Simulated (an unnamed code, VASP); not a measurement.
## Zr3SiO8: VASP beside the unnamed code

```
Si Zr O
1.0
     3.57825    3.57825    0.00000
    -3.57825    3.57825    0.00000
     0.00000    0.00000    5.06330
Si Zr O
1 3 8
Direct
  0.00000 0.50000 0.50000
  0.50000 0.00000 0.50000
  0.00000 0.00000 0.00000
  0.50000 0.50000 0.00000
  0.19246 0.30754 0.69228
  0.80754 0.69246 0.69228
  0.30490 0.80490 0.80504
  0.69510 0.19510 0.80504
  0.19246 0.69246 0.30772
  0.80754 0.30754 0.30772
  0.30490 0.19510 0.19496
  0.69510 0.80490 0.19496
```

Alike in both runs: functional PBE; k mesh 4 × 4 × 4; occupations gaussian, width 0.1 eV; no spin polarisation.

The unnamed code relaxed the structure, and its values are those at the end. VASP's run is a single point on that final structure, the one shown.

|  | VASP | unnamed code |
| --- | --- | --- |
| version | VASP 6.6.1 | unnamed code |
| potentials or method | VASP PAW PBE potentials, release 64 (Si, Zr_sv, O) | scalar-relativistic, plane waves, PAW |
| plane-wave cutoff (eV) | 600 | 420 |
| valence electrons in the cell | 88 | 88 |

```tsv
	VASP	unnamed code	unnamed code less VASP
gap on the k mesh at the Fermi level (eV)	3.84	3.84	+0.006
least direct gap on the mesh (eV)	3.87	3.88	+0.005
pressure (GPa)	-0.3	-0.3	-0.05
rms of the force components (eV/Å)	0.013	0.003	-0.0101
```

With one functional, cell and mesh, what is left measures potentials, basis and numerics.

Time and hardware:

- unnamed code: 5.5 s of wall time on 8 threads of an AMD EPYC 9R45 (Zen 5), started by `dft run input.yaml --threads 8 --pin off --max-ram 20480MiB --backend cpu --events-out ev --progress --plain --runs-dir out`.

Each time is that of a single run on a shared host, so it is rough. The unnamed code's time covers its whole relaxation, of 7 steps. The unnamed code was a development build. These times show the scale of the cost.
